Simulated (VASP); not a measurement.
# H4C10N in VASP: notebook, part 2 of 2

VASP 6.6.1. The steps go on from the part before.

## Step 3: Single point, PBE+D3(BJ)

INCAR

```
ALGO = Normal ; EDIFF = 1E-6
ENCUT = 520 ; GGA = PE
ISIF = 2 ; ISMEAR = 0
IVDW = 12 ; LASPH = T
LCHARG = T ; LELF = T
LREAL = Auto ; LVHAR = T
LWAVE = F ; NBANDS = 70
NELM = 80 ; PREC = Accurate
SIGMA = 0.02
```

KPOINTS

```
k-points
0
Gamma
  2 2 1
```

POSCAR

```
H4C10N
1.0
    5.0487420000      0.0000000000      0.0000000000
    0.0000000000      5.0487420000      0.0000000000
    0.0000000000      0.0000000000     16.1647000000
H C N
8 20 2
Direct
    0.4277867635      0.0000000000      0.0618631957
    0.0722132365      0.0000000000      0.0618631957
    0.9277867635      0.0000000000      0.0618631957
    0.5722132365      0.0000000000      0.0618631957
    0.4277867635      0.5000000000      0.0618631957
    0.0722132365      0.5000000000      0.0618631957
    0.9277867635      0.5000000000      0.0618631957
    0.5722132365      0.5000000000      0.0618631957
    0.2500000990      0.0000000000      0.1011277661
    0.7500000990      0.0000000000      0.1011277661
    0.2500000990      0.5000000000      0.1011277661
    0.7500000990      0.5000000000      0.1011277661
    0.2500000990      0.2500000990      0.1563406682
    0.7500000990      0.2500000990      0.1563406682
    0.2500000990      0.7500000990      0.1563406682
    0.7500000990      0.7500000990      0.1563406682
    0.0000273335      0.2499995048      0.2057934264
    0.4999653379      0.2500008913      0.2057966433
    0.0000162417      0.7500096064      0.2176643550
    0.4999760336      0.7499963357      0.2176678194
    0.0000400100      0.0167509055      0.2695703601
    0.4999546422      0.0167172337      0.2695821760
    0.0000314930      0.4832813798      0.2695772888
    0.4999437484      0.4832637516      0.2695796396
    0.2499840554      0.1127183762      0.3119357613
    0.7500046546      0.1127348159      0.3118403063
    0.2500012874      0.3873006385      0.3119459068
    0.7499723694      0.3872430003      0.3118274388
    0.6824513909      0.6906480862      0.4984318299
    0.8698087563      0.8028140475      0.4985281508
```

Potentials or basis: VASP PAW PBE potentials, release 64 (H, C, N).

Run with:

```bash
$ cat potpaw_PBE.64/H/POTCAR potpaw_PBE.64/C/POTCAR potpaw_PBE.64/N/POTCAR > POTCAR
$ mpirun -np 1 vasp_std > vasp.out
```

It took 4.8 min on 1 thread of Intel Xeon Platinum 8488C (Sapphire Rapids), shared host; peak memory 0.45 GiB.

It converged, with:

* Free energy: -208.9972 eV
* Largest force: 8.941 eV/Å
* Band gap on the k mesh: 0.82 eV
* Dispersion energy per atom: -0.107 eV

Forces on the atoms (eV/Å):
```
H   -8.940 -0.059  0.091
H    8.940 -0.059  0.091
H   -8.940 -0.059  0.091
H    8.940 -0.059  0.091
H   -8.940  0.059  0.091
H    8.940  0.059  0.091
H   -8.940  0.059  0.091
H    8.940  0.059  0.091
C    0.000 -0.192  1.019
C    0.000 -0.191  1.020
C    0.000  0.192  1.019
C    0.000  0.191  1.020
C    0.000  0.001 -3.653
C   -0.001  0.000 -3.650
C    0.000  0.000  1.201
C   -0.001  0.000  1.203
C    0.000  0.000 -0.010
C    0.000  0.000 -0.010
C    0.000  0.000  0.009
C    0.001  0.000  0.008
C    0.001 -0.036 -0.003
C   -0.001 -0.037 -0.004
C    0.001  0.036 -0.004
C   -0.001  0.036 -0.004
C    0.000 -0.055  0.028
C    0.000 -0.054  0.028
C    0.000  0.054  0.028
C    0.000  0.055  0.029
N   -1.494 -0.896 -0.004
N    1.496  0.896  0.001
```

Levels at points of the mesh, in eV from the valence-band top:
| k point | band 45 | band 46 | band 47 | band 48 | band 49 | band 50 | band 51 | band 52 | band 53 | band 54 |
| --- | --- | --- | --- | --- | --- | --- | --- | --- | --- | --- |
| (0.00, 0.00, 0.00) | -2.55 | -2.05 | -0.71 | -0.63 | -0.15 | 0.92 | 1.92 | 2.20 | 2.48 | 2.73 |
| (0.50, 0.00, 0.00) | -2.67 | -2.38 | -2.38 | -1.07 | -1.06 | 1.60 | 1.66 | 2.58 | 2.65 | 3.42 |
| (0.00, 0.50, 0.00) | -2.34 | -1.79 | -0.57 | -0.38 | 0.00 | 0.82 | 1.54 | 2.60 | 2.64 | 3.13 |
| (0.50, 0.50, 0.00) | -3.24 | -3.14 | -3.14 | -0.77 | -0.75 | 1.45 | 1.52 | 2.60 | 2.77 | 4.15 |

Caveat: the k points lie up to 0.62 Å⁻¹ apart; the standard files for N, O and F lose accuracy on very short bonds; there is no dipole correction, which matters where the two faces differ.

## Step 4: Single point, PBE+D3(BJ)

INCAR

```
SYSTEM = H4C10N
ALGO = Normal ; EDIFF = 1E-6
ENCUT = 520 ; GGA = PE
ISIF = 2 ; ISMEAR = 0
IVDW = 12 ; LASPH = .TRUE.
LCHARG = .FALSE. ; LREAL = Auto
LWAVE = .FALSE. ; NBANDS = 70
NELM = 60 ; PREC = Accurate
SIGMA = 0.02
```

KPOINTS

```
k-points
0
G
  2 2 1
  0 0 0
```

POSCAR

```
H4C10N
1.0
    5.0487420000      0.0000000000      0.0000000000
    0.0000000000      5.0487420000      0.0000000000
    0.0000000000      0.0000000000     16.1647000000
H C N
8 20 2
Direct
    0.4277867635      0.0000000000      0.0618631957
    0.0722132365      0.0000000000      0.0618631957
    0.9277867635      0.0000000000      0.0618631957
    0.5722132365      0.0000000000      0.0618631957
    0.4277867635      0.5000000000      0.0618631957
    0.0722132365      0.5000000000      0.0618631957
    0.9277867635      0.5000000000      0.0618631957
    0.5722132365      0.5000000000      0.0618631957
    0.2500000990      0.0000000000      0.1011277661
    0.7500000990      0.0000000000      0.1011277661
    0.2500000990      0.5000000000      0.1011277661
    0.7500000990      0.5000000000      0.1011277661
    0.2500000990      0.2500000990      0.1563406682
    0.7500000990      0.2500000990      0.1563406682
    0.2500000990      0.7500000990      0.1563406682
    0.7500000990      0.7500000990      0.1563406682
    0.0002872003      0.2504647692      0.2055220326
    0.5000029710      0.2502859128      0.2056677204
    0.0003489978      0.7503556331      0.2172784524
    0.4999473136      0.7502674924      0.2174491330
    0.0004383270      0.0174748482      0.2689036604
    0.5002293641      0.0170282023      0.2692488571
    0.0004080224      0.4836632571      0.2689193737
    0.5001049766      0.4838019055      0.2692168119
    0.2501765786      0.1136053298      0.3114802625
    0.7505436008      0.1132347424      0.3108575476
    0.2502045064      0.3879956631      0.3117468929
    0.7504043582      0.3878637490      0.3108261211
    0.7595086063      0.6571296374      0.4455469016
    0.8735679106      0.8436594700      0.4409416816
```

Potentials or basis: VASP PAW PBE potentials, release 64 (H, C, N).

Run with:

```bash
$ cat potpaw_PBE.64/H/POTCAR potpaw_PBE.64/C/POTCAR potpaw_PBE.64/N/POTCAR > POTCAR
$ mpirun -np 1 vasp_std > vasp.out
```

OUTCAR:

```text
SYSTEM = H4C10N
   EDIFF = 1E-6
   ENCUT = 520
   GGA = PE
   ISIF = 2
   ISMEAR = 0
   IVDW = 12
   LASPH = .TRUE.
   LREAL = Auto
   NELM = 60
   PREC = Accurate
 IVDW          = 12

 ion  position               nearest neighbor table
   1  0.428  0.000  0.062-   4 0.73   9 1.10
   2  0.072  0.000  0.062-   3 0.73   9 1.10
   3  0.928  0.000  0.062-   2 0.73  10 1.10
   4  0.572  0.000  0.062-   1 0.73  10 1.10
   5  0.428  0.500  0.062-   8 0.73  11 1.10
   6  0.072  0.500  0.062-   7 0.73  11 1.10
[... 519 lines left out ...]
  Total      80.14623    -6.72272    -1.90219     0.88525    -0.41215    -0.22541
  in kB     311.64465   -26.14097    -7.39656     3.44226    -1.60264    -0.87651
  external pressure =       92.70 kB  Pullay stress =        0.00 kB

 VOLUME and BASIS-vectors are now :
 -----------------------------------------------------------------------------
  energy-cutoff  :      520.00
  volume of cell :      412.03
      direct lattice vectors                 reciprocal lattice vectors
     5.048742000  0.000000000  0.000000000     0.198069143  0.000000000  0.000000000
     0.000000000  5.048742000  0.000000000     0.000000000  0.198069143  0.000000000
     0.000000000  0.000000000 16.164700000     0.000000000  0.000000000  0.061863196

 POSITION                                       TOTAL-FORCE (eV/Angst)
 -----------------------------------------------------------------------------------
      2.15978      0.00000      1.00000        -8.943662     -0.058535      0.089840
      0.36459      0.00000      1.00000         8.939798     -0.059154      0.091374
      4.68416      0.00000      1.00000        -8.940496     -0.060301      0.090503
      2.88896      0.00000      1.00000         8.941728     -0.059492      0.089581
      2.15978      2.52437      1.00000        -8.941954      0.061706      0.088724
      0.36459      2.52437      1.00000         8.941481      0.061252      0.091269
[... 22 lines left out ...]
      3.83456      3.31768      7.20213        -0.953776     -1.360373      0.458620
      4.41042      4.25942      7.12769         0.954971      1.331327      0.230822
 -----------------------------------------------------------------------------------
    total drift:                                0.003966      0.000820     -0.019396

  FREE ENERGIE OF THE ION-ELECTRON SYSTEM (eV)
  ---------------------------------------------------
  free  energy   TOTEN  =      -208.7906153221 eV

  energy  without entropy=     -208.7906153221  energy(sigma->0) =     -208.79061532
```

OSZICAR:

```text
N       E                     dE             d eps       ncg     rms          rms(c)
DAV:   1     0.680588864819E+03    0.68059E+03   -0.45064E+04   560   0.121E+03
DAV:   2    -0.137083284091E+03   -0.81767E+03   -0.77111E+03   784   0.293E+02
DAV:   3    -0.217077213307E+03   -0.79994E+02   -0.79069E+02   648   0.913E+01
[... 16 lines left out ...]
DAV:  20    -0.205477836111E+03   -0.73599E-04   -0.54233E-06   504   0.506E-03    0.953E-04
DAV:  21    -0.205477857101E+03   -0.20990E-04   -0.11787E-06   480   0.262E-03    0.604E-04
DAV:  22    -0.205477869320E+03   -0.12220E-04   -0.10954E-06   474   0.223E-03    0.412E-04
DAV:  23    -0.205477870893E+03   -0.15728E-05   -0.14676E-07   448   0.106E-03    0.190E-04
DAV:  24    -0.205477871549E+03   -0.65620E-06   -0.53043E-08   432   0.690E-04
   1 F= -.20879062E+03 E0= -.20879062E+03  d E =-.424734E-36
```

stdout:

```text
POSCAR found type information on POSCAR H C N
 POSCAR found :  3 types and      30 ions
 scaLAPACK will be used
 LDA part: xc-table for (Slater+PW92), standard interpolation
 POSCAR, INCAR and KPOINTS ok, starting setup
 FFT: planning ... GRIDC
 FFT: planning ... GRID_SOFT
 FFT: planning ... GRID
 WAVECAR not read
 entering main loop
```

Wall time 4.5 min (1 thread of Intel Xeon Platinum 8488C (Sapphire Rapids), shared host); peak memory 0.45 GiB.

Results:

```yaml
Free_energy: -208.7906 eV
Largest_force: 8.944 eV/Å
Band_gap_on_the_k_mesh: 0.74 eV
Dispersion_energy_per_atom: -0.110 eV
```

Forces on the atoms (eV/Å):
```
H   -8.944 -0.059  0.090
H    8.940 -0.059  0.091
H   -8.940 -0.060  0.091
H    8.942 -0.059  0.090
H   -8.942  0.062  0.089
H    8.941  0.061  0.091
H   -8.941  0.061  0.091
H    8.940  0.062  0.090
C    0.014 -0.191  0.993
C   -0.011 -0.187  0.992
C    0.014  0.192  0.988
C   -0.010  0.187  0.992
C    0.036  0.030 -3.793
C    0.010  0.017 -3.786
C    0.016  0.025  1.088
C    0.009  0.028  1.104
C    0.007 -0.008 -0.023
C   -0.019 -0.005 -0.035
C   -0.008 -0.001  0.037
C    0.005  0.000  0.018
C   -0.001 -0.042  0.018
C   -0.013 -0.037 -0.010
C    0.003  0.030  0.006
C   -0.007  0.029 -0.003
C   -0.006 -0.066  0.020
C   -0.026  0.093 -0.020
C   -0.001  0.044  0.029
C   -0.010 -0.117 -0.026
N   -0.954 -1.360  0.459
N    0.955  1.331  0.231
```

Caveat: the k points lie up to 0.62 Å⁻¹ apart; the standard files for N, O and F lose accuracy on very short bonds; there is no dipole correction, which matters where the two faces differ.

## Step 5: The runs side by side

| cell | gap on the mesh (eV) | largest force (eV/Å) |
| --- | --- | --- |
| as given, atomic positions A | 1.16 | 8.95 |
| as given, atomic positions B | 0.82 | 8.94 |
| as given, atomic positions C | 0.74 | 8.94 |

Alike in all rows: task single point; level PBE+D3(BJ); potentials or basis VASP PAW PBE potentials, release 64 (H, C, N); no spin polarisation; k mesh 2 × 2 × 1; cutoff (eV) 520; smearing gaussian 0.02 eV.

Caveats: all runs use coarse meshes; there is no dipole correction, which matters where the two faces differ; the standard files for N, O and F lose accuracy on very short bonds (at least some runs).

Total energies depend on the potentials used, so only differences within one code and one set of settings carry meaning.
